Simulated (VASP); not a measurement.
Crystal: AlN.

```
Al N
1.0
     3.29235    0.00000    0.00000
    -1.64617    2.85126    0.00000
     0.00000    0.00000    4.13696
Al N
2 2
Direct
  0.33333 0.66667 0.25000
  0.66667 0.33333 0.75000
  0.66667 0.33333 0.25000
  0.33333 0.66667 0.75000
```

Program: VASP 6.6.1. Alike in all runs: task single point; no spin polarisation; cell as given; smearing gaussian 0.01 eV. Hardware: 1 thread of AMD EPYC 9R14 (Zen 4), on a shared host.

Question: Order these runs on this cell by their wall time, lowest first.
A. level r2SCAN; potentials or basis VASP PAW PBE potentials, release 64 (Al, N); k mesh 6 × 6 × 4; cutoff (eV) 660
B. level LDA; potentials or basis VASP PAW LDA potentials, release 64 (Al, N); k mesh 6 × 6 × 4; cutoff (eV) 600
C. level PBE; potentials or basis VASP PAW PBE potentials, release 64 (Al, N); k mesh 9 × 9 × 6; cutoff (eV) 600

Answer: B (9.8 s), C (22 s), A (53 s).
